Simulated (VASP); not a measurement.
A run of VASP 6.6.1:

The input INCAR:

```
SYSTEM = FeO
PREC     = Accurate       ! precision mode
ENCUT    = 700            ! plane-wave cutoff, eV
EDIFF    = 1E-6           ! SCF threshold, eV
ISMEAR   = -1             ! smearing method
SIGMA    = 0.05           ! smearing width, eV
LREAL    = .FALSE.        ! projectors in reciprocal space
LASPH    = .TRUE.         ! aspherical terms in the spheres
NELM     = 200            ! most SCF steps
ALGO     = Normal         ! electronic algorithm
ISIF     = 2              ! what is computed and relaxed
LWAVE    = .FALSE.        ! write WAVECAR
LCHARG   = .FALSE.        ! write CHGCAR
ISPIN    = 2              ! spin polarisation
MAGMOM   = 3 0            ! initial moments
LORBIT   = 11             ! projections on sites
LMAXMIX  = 4              ! l up to which the mixer works
GGA      = B5             ! functional
ALDAX    = 1.0          
AGGAX    = 1.0          
AGGAC    = 1.0          
ALDAC    = 0.0          
IVDW     = 13             ! dispersion correction
VDW_S6   = 1.0          
VDW_S8   = 2.34076671   
VDW_A1   = 0.44488865   
VDW_A2   = 4.0933009    
NBANDS   = 22             ! bands
GGA_COMPAT= .FALSE.
```

Contents of KPOINTS:

```
Automatic mesh
0
G
  11 11 11
  0 0 0
```

Contents of POSCAR:

```
FeO
1.0
    1.5183723770      0.8766327006      2.4802449168
   -1.5183723770      0.8766327006      2.4802449168
    0.0000000000     -1.7532654012      2.4802449168
Fe O
1 1
Direct
    0.0000000000      0.0000000000      0.0000000000
    0.5000000000      0.5000000000      0.5000000000
```

Potentials or basis: VASP PAW PBE potentials, release 64 (Fe_sv, O).

Run with:

```sh
$ cat potpaw_PBE.64/Fe_sv/POTCAR potpaw_PBE.64/O/POTCAR > POTCAR
$ mpirun -np 1 vasp_std > vasp.out
```

Hardware: 1 thread of Intel(R) Xeon(R) 6975P-C (Granite Rapids), on a shared host.

Question: How long does it take, and how much memory?

Answer: Run time: 110 s on 1 thread of Intel(R) Xeon(R) 6975P-C (Granite Rapids) (shared host), peak memory 0.27 GiB. Counts: scf iterations 15, k points 146.
